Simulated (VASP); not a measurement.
# PC5 (P-62m) in VASP: notebook

Runs on PC5. Level: PBE. Tasks: single point.

Program: VASP 6.6.1. These are calculated values, not measurements. Logs are shortened: lines on timing, memory, paths and dates and some standing lists are left out, and cuts for length are marked.

### Step 1. The cell of the first run

It takes space group P-62m (No. 189, hexagonal). Conventional cell: a = 4.489 Å, b = 4.489 Å, c = 2.389 Å, α = 90.00°, β = 90.00°, γ = 120.00°. P (site symmetry -62m) has 12 C at 2.06 to 2.59 Å and 2 P at 2.39 Å within 2.7 Å. Within 2.5 Å of C (site symmetry m2m) lie 10 C at 1.85 to 2.45 Å and 2 P at 2.06 Å. C (site symmetry -6) has 11 C at 1.85 to 2.59 Å and 3 P at 2.59 Å within 2.6 Å.

The cell was generated, and may not be a known phase.

### Step 2. Single point, PBE

Contents of INCAR:

```
ALGO = Normal ; EDIFF = 1E-6
ENCUT = 600 ; GGA = PE
GGA_COMPAT = False ; ISIF = 2
ISMEAR = 0 ; LASPH = True
LCHARG = False ; LREAL = False
LWAVE = False ; NBANDS = 22
NELM = 120 ; PREC = Accurate
SIGMA = 0.2
```

Contents of KPOINTS:

```
k-points
0
Gamma
  4 4 4
```

Contents of POSCAR:

```
PC5
1.0
    4.4893048211      0.0000000025      0.0000000000
   -2.2446524127      3.8878520191      0.0000000000
    0.0000000000      0.0000000000      2.3892596945
P C
1 5
Direct
    0.0000000000      0.0000000000      0.5000000000
    0.0000000000      0.3724778469      0.0000000000
    0.6275221531      0.6275221531      0.0000000000
    0.3724778469      0.0000000000      0.0000000000
    0.6666666667      0.3333333333      0.5000000000
    0.3333333333      0.6666666667      0.5000000000
```

Potentials or basis: VASP PAW PBE potentials, release 64 (P, C).

The run is started by

```bash
$ cat potpaw_PBE.64/P/POTCAR potpaw_PBE.64/C/POTCAR > POTCAR
$ mpirun -np 1 vasp_std > vasp.out
```

OUTCAR:

```text
EDIFF = 1E-6
   ENCUT = 600
   GGA = PE
   ISIF = 2
   ISMEAR = 0
   LASPH = True
   LREAL = False
   NELM = 120
   PREC = Accurate

 ion  position               nearest neighbor table
   1  0.000  0.000  0.500-   2 2.06   2 2.06   3 2.06   3 2.06   4 2.06   4 2.06
   2  0.000  0.372  0.000-   5 1.85   5 1.85   6 1.85   6 1.85   1 2.06   1 2.06
   3  0.628  0.628  0.000-   5 1.85   5 1.85   6 1.85   6 1.85   1 2.06   1 2.06
   4  0.372  0.000  0.000-   6 1.85   6 1.85   5 1.85   5 1.85   1 2.06   1 2.06
   5  0.667  0.333  0.500-   2 1.85   2 1.85   4 1.85   4 1.85   3 1.85   3 1.85
   6  0.333  0.667  0.500-   4 1.85   4 1.85   2 1.85   2 1.85   3 1.85   3 1.85

  LATTYP: Found a hexagonal cell.
 ALAT       =     4.4893048211
 C/A-ratio  =     0.5322115093

  Lattice vectors:

 A1 = (   4.4893048211,   0.0000000025,   0.0000000000)
 A2 = (  -2.2446524127,   3.8878520191,   0.0000000000)
 A3 = (   0.0000000000,   0.0000000000,   2.3892596945)

Analysis of symmetry for initial positions (statically):
=====================================================================
 Subroutine PRICEL returns:
 Original cell was already a primitive cell.

 Routine SETGRP: Setting up the symmetry group for a
 hexagonal supercell.

 Subroutine GETGRP returns: Found 12 space group operations
 (whereof 12 operations were pure point group operations)
 out of a pool of 24 trial point group operations.

The static configuration has the point symmetry D_3h.

Analysis of symmetry for dynamics (positions and initial velocities):
=====================================================================
 Subroutine PRICEL returns:
 Original cell was already a primitive cell.

 Routine SETGRP: Setting up the symmetry group for a
 hexagonal supercell.

 Subroutine GETGRP returns: Found 12 space group operations
 (whereof 12 operations were pure point group operations)
 out of a pool of 24 trial point group operations.

The dynamic configuration has the point symmetry D_3h.

 Subroutine INISYM returns: Found 12 space group operations
 (whereof 12 operations are pure point group operations),
 and found     1 'primitive' translations

----------------------------------------------------------------------------------------

                                     Primitive cell

  volume of cell :      41.7015

  direct lattice vectors                    reciprocal lattice vectors
     4.489304821  0.000000003  0.000000000     0.222751637  0.128605718  0.000000000
    -2.244652413  3.887852019  0.000000000    -0.000000000  0.257211436  0.000000000
     0.000000000  0.000000000  2.389259695     0.000000000  0.000000000  0.418539685

  length of vectors
     4.489304821  4.489304821  2.389259695     0.257211436  0.257211436  0.418539685

  position of ions in fractional coordinates (direct lattice)
     0.000000000  0.000000000  0.500000000
     0.000000000  0.372477847  0.000000000
     0.627522153  0.627522153  0.000000000
     0.372477847  0.000000000  0.000000000
     0.666666667  0.333333333  0.500000000
     0.333333333  0.666666667  0.500000000

  ion indices of the primitive-cell ions
   primitive index   ion index
                 1           1
                 2           2
                 3           3
                 4           4
                 5           5
                 6           6

----------------------------------------------------------------------------------------

 KPOINTS: k-points

Automatic generation of k-mesh.
 Grid dimensions read from file:
 generate k-points for:    4    4    4

 Generating k-lattice:

  Cartesian coordinates                     Fractional coordinates (reciprocal lattice)
     0.055687909  0.032151429  0.000000000     0.250000000  0.000000000  0.000000000
    -0.000000000  0.064302859  0.000000000     0.000000000  0.250000000  0.000000000
     0.000000000  0.000000000  0.104634921     0.000000000  0.000000000  0.250000000

  Length of vectors
     0.064302859  0.064302859  0.104634921

  Shift w.r.t. Gamma in fractional coordinates (k-lattice)
     0.000000000  0.000000000  0.000000000

 Subroutine IBZKPT returns following result:
 ===========================================

 Found     12 irreducible k-points:

 Following reciprocal coordinates:
            Coordinates               Weight
  0.000000  0.000000  0.000000      1.000000
  0.250000  0.000000  0.000000      6.000000
  0.500000  0.000000  0.000000      3.000000
  0.250000  0.250000  0.000000      6.000000
  0.000000  0.000000  0.250000      2.000000
  0.250000  0.000000  0.250000     12.000000
  0.500000  0.000000  0.250000      6.000000
  0.250000  0.250000  0.250000     12.000000
  0.000000  0.000000  0.500000      1.000000
  0.250000  0.000000  0.500000      6.000000
  0.500000  0.000000  0.500000      3.000000
  0.250000  0.250000  0.500000      6.000000
   k-points           NKPTS =     12   k-points in BZ     NKDIM =     12   number of bands    NBANDS=     22
   number of dos      NEDOS =    301   number of ions     NIONS =      6
   total plane-waves  NPLWV =  25920
   dimension x,y,z NGX =    36 NGY =   36 NGZ =   20
   dimension x,y,z NGXF=    72 NGYF=   72 NGZF=   40
   ions per type =               1   5
   NGX,Y,Z   is equivalent  to a cutoff of  13.33, 13.33, 13.92 a.u.
   NGXF,Y,Z  is equivalent  to a cutoff of  26.66, 26.66, 27.83 a.u.
 SYSTEM =  unknown system
   PREC   = accura    normal or accurate (medium, high low for compatibility)
   ISTART =      0    job   : 0-new  1-cont  2-samecut
   ICHARG =      2    charge: 1-file 2-atom 10-const
   ISPIN  =      1    spin polarized calculation?
   LNONCOLLINEAR =      F non collinear calculations
   LSORBIT =      F    spin-orbit coupling
   LASPH  =      T    aspherical Exc in radial PAW
   ENCUT  =  600.0 eV  44.10 Ry    6.64 a.u.   8.97  8.97  4.77*2*pi/ulx,y,z
   NELM   =    120;   NELMIN=  2; NELMDL= -5     # of ELM steps
   EDIFF  = 0.1E-05   stopping-criterion for ELM
   LREAL  =      F    real-space projection
   EDIFFG = 0.1E-04   stopping-criterion for IOM
   NSW    =      0    number of steps for IOM
   IBRION =     -1    ionic relax: 0-MD 1-quasi-New 2-CG
   NFREE  =      0    steps in history (QN), initial steepest desc. (CG)
   ISIF   =      2    stress and relaxation
   ISYM   =      2    0-nonsym 1-usesym 2-fastsym
   POTIM  = 0.5000    time-step for ionic-motion
   TEBEG  =    0.0;   TEEND  =   0.0 temperature during run
   PSTRESS=    0.0 pullay stress
   NELECT =      25.0000    total number of electrons
   NUPDOWN=      -1.0000    fix difference up-down
   EMIN   =  10.00;   EMAX   =-10.00  energy-range for DOS
   EFERMI =   0.00;   METHOD = LEGACY
   ISMEAR =     0;   SIGMA  =   0.20  broadening in eV -4-tet -1-fermi 0-gaus
   EFERMI_NEDOS =   21; number of points for ismear=-14 and -15
   IALGO  =     38    algorithm
   IMIX   =      4    mixing-type and parameters
     AMIX     =   0.40;   BMIX     =  1.00
     AMIX_MAG =   1.60;   BMIX_MAG =  1.00
  volume/ion in A,a.u.               =       6.95        46.90
  Fermi-wavevector in a.u.,A,eV,Ry     =   1.380397  2.608573 25.925857  1.905497
  Thomas-Fermi vector in A             =   2.505278
   LORBIT       =      0    0 simple, 1 ext, 2 COOP (PROOUT), +10 PAW based schemes
   GGA     = PE    functional components
   LHFCALC =     F    Hartree Fock is set to
   AEXX    =    0.0000 exact exchange contribution
   IVDW    =     0    specifies the selected vdW correction
   LEPSILON=     F    determine dielectric tensor
   LRPA    =     F    only Hartree local field effects (RPA)
 non-spin polarized calculation
 Gauss-broadening in eV      SIGMA  =   0.20
  energy-cutoff  :      600.00
  volume of cell :       41.70
 maximum number of plane-waves:      1401
 NGX is ok and might be reduce to    36
   NGX = 17   NGY = 17   NGZ =  9

 number of electron      25.0000000 magnetization

 Free energy of the ion-electron system (eV)
  ---------------------------------------------------
  ext. energy  EPLUGINS =         0.00000000
  ---------------------------------------------------
  free energy    TOTEN  =       -34.79670054 eV

  energy without entropy =      -34.75932333  energy(sigma->0) =      -34.77801193

 E-fermi :  10.9760     XC(G=0): -13.1507

 val. band max:       10.8655919688   @ k =   0.0000   0.0000   0.2500
 cond. band min:      11.0458174377   @ k =   0.2500   0.2500   0.5000
 fundamental gap:      0.1802254689
 Fermi energy:        10.9760018299

 k-point     1 :       0.0000    0.0000    0.0000
  band No.  band energies     occupation
      1      -9.9005      2.00000
      2      -2.7440      2.00000
      3      -2.7040      2.00000
      4      -2.7040      2.00000
      5      -2.3521      2.00000
      6       1.0032      2.00000
[... 14 lines left out ...]
     21      18.3838      0.00000
     22      19.0203      0.00000

 k-point     2 :       0.2500    0.0000    0.0000
  band No.  band energies     occupation
      1      -9.3809      2.00000
      2      -5.3797      2.00000
      3      -4.1264      2.00000
      4      -2.3265      2.00000
      5      -0.1758      2.00000
      6       2.5945      2.00000
[... 14 lines left out ...]
     21      18.8526      0.00000
     22      19.6304      0.00000

 k-point     3 :       0.5000    0.0000    0.0000
  band No.  band energies     occupation
      1      -7.8758      2.00000
      2      -7.8058      2.00000
      3      -4.6310      2.00000
      4      -2.6504      2.00000
      5       2.9258      2.00000
      6       3.3410      2.00000
[... 14 lines left out ...]
     21      18.7198      0.00000
     22      19.1634      0.00000

 k-point     4 :       0.2500    0.2500    0.0000
  band No.  band energies     occupation
      1      -8.3513      2.00000
      2      -6.3596      2.00000
      3      -6.3445      2.00000
      4      -0.1262      2.00000
      5      -0.0432      2.00000
      6       3.5528      2.00000
[... 14 lines left out ...]
     21      19.2903      0.00000
     22      20.1727      0.00000

 k-point     5 :       0.0000    0.0000    0.2500
  band No.  band energies     occupation
      1      -8.4992      2.00000
      2      -1.4634      2.00000
      3      -1.4201      2.00000
      4      -1.4201      2.00000
      5      -0.9585      2.00000
      6       2.1939      2.00000
[... 14 lines left out ...]
     21      20.5185      0.00000
     22      20.5191      0.00000

 k-point     6 :       0.2500    0.0000    0.2500
  band No.  band energies     occupation
      1      -7.9832      2.00000
      2      -4.0273      2.00000
      3      -2.8021      2.00000
      4      -0.9535      2.00000
      5       1.1044      2.00000
      6       2.6467      2.00000
[... 14 lines left out ...]
     21      18.8760      0.00000
     22      18.9448      0.00000

 k-point     7 :       0.5000    0.0000    0.2500
  band No.  band energies     occupation
      1      -6.4633      2.00000
      2      -6.4494      2.00000
      3      -3.3053      2.00000
      4      -1.2564      2.00000
      5       3.7167      2.00000
      6       3.9923      2.00000
[... 14 lines left out ...]
     21      17.6635      0.00000
     22      18.7331      0.00000

 k-point     8 :       0.2500    0.2500    0.2500
  band No.  band energies     occupation
      1      -6.9618      2.00000
      2      -5.0310      2.00000
      3      -4.9359      2.00000
      4       1.1961      2.00000
      5       1.2732      2.00000
      6       3.4953      2.00000
[... 14 lines left out ...]
     21      17.4141      0.00000
     22      19.6675      0.00000

 k-point     9 :       0.0000    0.0000    0.5000
  band No.  band energies     occupation
      1      -4.4236      2.00000
      2      -4.3051      2.00000
      3       1.7081      2.00000
      4       2.0707      2.00000
      5       2.0707      2.00000
      6       2.3625      2.00000
[... 14 lines left out ...]
     21      20.1297      0.00000
     22      21.6910      0.00000

 k-point    10 :       0.2500    0.0000    0.5000
  band No.  band energies     occupation
      1      -3.9315      2.00000
      2      -3.7946      2.00000
      3      -0.2048      2.00000
      4       0.0520      2.00000
      5       0.8654      2.00000
      6       1.1777      2.00000
[... 14 lines left out ...]
     21      19.1873      0.00000
     22      19.9342      0.00000

 k-point    11 :       0.5000    0.0000    0.5000
  band No.  band energies     occupation
      1      -2.5367      2.00000
      2      -2.4527      2.00000
      3      -2.4224      2.00000
      4      -2.1089      2.00000
      5       0.3774      2.00000
      6       0.6974      2.00000
[... 14 lines left out ...]
     21      18.7511      0.00000
     22      19.1017      0.00000

 k-point    12 :       0.2500    0.2500    0.5000
  band No.  band energies     occupation
      1      -2.9617      2.00000
      2      -2.7990      2.00000
      3      -1.1786      2.00000
      4      -1.0541      2.00000
      5      -1.0072      2.00000
      6      -0.5622      2.00000
[... 14 lines left out ...]
     21      18.0444      0.00000
     22      18.3377      0.00000

------------------------ aborting loop because EDIFF is reached ----------------------------------------

  FORCE on cell =-STRESS in cart. coord.  units (eV):
  Direction    XX          YY          ZZ          XY          YZ          ZX
  --------------------------------------------------------------------------------------
  -------------------------------------------------------------------------------------
  Total       -0.1905555     -0.1905555     -0.1502357     -0.0000000      0.0000000      0.0000000
  in kB       -7.3211595     -7.3211595     -5.7720712     -0.0000000      0.0000000      0.0000000
  external PRESSURE =      -6.8047967 kB  Pullay stress =       0.0000000 kB

 VOLUME and BASIS-vectors are now :
 -----------------------------------------------------------------------------
  energy-cutoff  :      600.00
  volume of cell :       41.70
      direct lattice vectors                 reciprocal lattice vectors
     4.489304821  0.000000003  0.000000000     0.222751637  0.128605718  0.000000000
    -2.244652413  3.887852019  0.000000000    -0.000000000  0.257211436  0.000000000
     0.000000000  0.000000000  2.389259695     0.000000000  0.000000000  0.418539685

 POSITION                                       TOTAL-FORCE (eV/Angst)
 -----------------------------------------------------------------------------------
      0.00000      0.00000      1.19463         0.000000      0.000000      0.000000
     -0.83608      1.44814      0.00000         0.007715     -0.013362      0.000000
      1.40857      2.43971      0.00000         0.007715      0.013362     -0.000000
      1.67217      0.00000      0.00000        -0.015429     -0.000000     -0.000000
      2.24465      1.29595      1.19463         0.000000      0.000000      0.000000
     -0.00000      2.59190      1.19463         0.000000      0.000000      0.000000
 -----------------------------------------------------------------------------------
    total drift:                               -0.000000     -0.000000      0.000000

  FREE ENERGIE OF THE ION-ELECTRON SYSTEM (eV)
  ---------------------------------------------------
  free  energy   TOTEN  =       -34.7967005379 eV

  energy  without entropy=      -34.7593233300  energy(sigma->0) =      -34.77801193
```

Wall time 15 s (1 thread of Intel Xeon (Emerald Rapids), shared host); peak memory 0.16 GiB.

What came out:

```
Free energy            : -34.7967 eV
Pressure               : -0.7 GPa
Largest force          : 0.015 eV/Å
Band gap on the k mesh : zero (an odd number of electrons rules out a gap without spin polarisation)
```

Forces in eV/Å, atoms in the order of the input:
```
P    0.000  0.000  0.000
C    0.008 -0.013  0.000
C    0.008  0.013  0.000
C   -0.015  0.000  0.000
C    0.000  0.000  0.000
C    0.000  0.000  0.000
```

Caveat: the k points lie up to 0.66 Å⁻¹ apart, too coarse for converged energies and pressures of a metal; an odd number of electrons without spin polarisation forces a metal; a magnetic or distorted state may lie lower.

### Step 3. Single point, PBE

This run uses another cell than the first one, of 11.26 Å³/atom.

Contents of INCAR:

```
PREC     = Accurate       # precision mode
ENCUT    = 600            # plane-wave cutoff, eV
EDIFF    = 1E-6           # SCF threshold, eV
ISMEAR   = 0              # smearing method
SIGMA    = 0.2            # smearing width, eV
LREAL    = F              # projectors in reciprocal space
LASPH    = T              # aspherical terms in the spheres
NELM     = 120            # most SCF steps
ALGO     = Normal         # electronic algorithm
ISIF     = 2              # what is computed and relaxed
LWAVE    = F              # write WAVECAR
LCHARG   = F              # write CHGCAR
GGA      = PE             # functional
NBANDS   = 22             # bands
GGA_COMPAT= F
```

Contents of KPOINTS:

```
Automatic mesh
0
Gamma
  4 4 4
```

Contents of POSCAR:

```
PC5
1.0
    4.5805977597      0.0000000000      0.0000000000
   -2.2902988799      3.9669140244      0.0000000000
    0.0000000000      0.0000000000      3.7165427237
P C
1 5
Direct
    0.0000000000      0.0000000000      0.0000000000
    0.6666666667      0.3333333333      0.0000000000
    0.3732810002      0.0000000000      0.0000000000
    0.3333333333      0.6666666667      0.0000000000
    0.6267189998      0.6267189998      0.0000000000
    0.0000000000      0.3732810002      0.0000000000
```

Potentials or basis: VASP PAW PBE potentials, release 64 (P, C).

The run is started by

```bash
$ cat potpaw_PBE.64/P/POTCAR potpaw_PBE.64/C/POTCAR > POTCAR
$ mpirun -np 1 vasp_std > vasp.out
```

Run time: 32 s. Hardware: 1 thread of Intel Xeon 8481C, shared host; peak memory 0.21 GiB.

It converged, with:

| Property | Result |
| --- | --- |
| Free energy | -49.0180 eV |
| Pressure | -0.6 GPa |
| Largest force | 0.076 eV/Å |
| Band gap on the k mesh | zero (an odd number of electrons rules out a gap without spin polarisation) |

Forces on the atoms (eV/Å):
```
P    0.000  0.000  0.000
C    0.000  0.000  0.000
C   -0.076  0.000  0.000
C    0.000  0.000  0.000
C    0.038  0.066  0.000
C    0.038 -0.066  0.000
```

Stress tensor (GPa, compression positive):
```
-0.68  0.00  0.00
 0.00 -0.68  0.00
 0.00  0.00 -0.51
```

Levels at points of the mesh, in eV from the Fermi level:
| k point | band 9 | band 10 | band 11 | band 12 | band 13 | band 14 | band 15 | band 16 | band 17 | band 18 |
| --- | --- | --- | --- | --- | --- | --- | --- | --- | --- | --- |
| (0.00, 0.00, 0.00) | -4.42 | -4.42 | -1.12 | -1.12 | -0.93 | -0.15 | 1.73 | 5.06 | 5.06 | 5.35 |
| (0.50, 0.00, 0.00) | -6.30 | -5.67 | -5.06 | -2.76 | 0.71 | 1.86 | 4.14 | 4.19 | 4.45 | 4.78 |
| (0.00, 0.00, 0.50) | -4.39 | -4.39 | -1.93 | -1.93 | -1.70 | -1.69 | 5.20 | 5.27 | 5.27 | 5.99 |
| (0.50, 0.00, 0.50) | -6.75 | -6.45 | -6.24 | -3.85 | -0.64 | 2.93 | 3.54 | 4.14 | 4.65 | 5.72 |

Caveat: the k points lie up to 0.42 Å⁻¹ apart, too coarse for converged energies and pressures of a metal; this functional lacks dispersion, which binds layers or chains, so the pressure and a relaxed spacing across them are unreliable; an odd number of electrons without spin polarisation forces a metal; a magnetic or distorted state may lie lower.

The gap in the log of VASP goes by the Fermi energy; the results here count the filled bands.